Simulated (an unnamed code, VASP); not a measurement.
# Ag in VASP and in the unnamed code

```
Ag
1.0
    -1.65565    1.65565    1.65565
     1.65565   -1.65565    1.65565
     1.65565    1.65565   -1.65565
Ag
1
Direct
  0.00000 0.00000 0.00000
```

Alike in both runs: task single point; functional B3LYP; k mesh 6 × 6 × 6; occupations fermi-dirac, width 0.05 eV; no spin polarisation.

|  | VASP | unnamed code |
| --- | --- | --- |
| version | VASP 6.6.1 | unnamed code |
| potentials or method | VASP PAW PBE potentials, release 64 (Ag) | unnamed-code PAW |
| plane-wave cutoff (eV) | 520 | 420 |
| valence electrons in the cell | 11 | 19 |

VASP gave:

```
gap on the k mesh at the Fermi level (eV) : none
pressure (GPa)                            : 4.1
```

**Question.** What did the unnamed code give for the same quantities?

**Answer.** gap on the k mesh at the Fermi level (eV): none; pressure (GPa): 5.3.

VASP's potentials were made for PBE, not for B3LYP. A gap of «none» marks a metal or a gap that the smearing closes. VASP's potentials hold 11 valence electrons a cell and the unnamed code's 19, so a difference there can come from the potentials and not from the codes.

The k mesh is coarse, so the values compare programs but aren't converged.

Run times:

|  | VASP | unnamed code |
| --- | --- | --- |
| wall time | not given | 45 s |
| run on | 1 core | 2 threads |
| processor | Intel Xeon Platinum 8488C (Sapphire Rapids) | AMD EPYC 7R13 (Zen 3) |
| GPUs | none | 1 NVIDIA H100 GPU |
| launch command | `mpirun -np 1 vasp_std > vasp.out` | not recorded |

Each run was timed once on a shared host, so it is rough. A time includes anything else that the run computed. The unnamed code was a development build. These times show the scale of the cost.
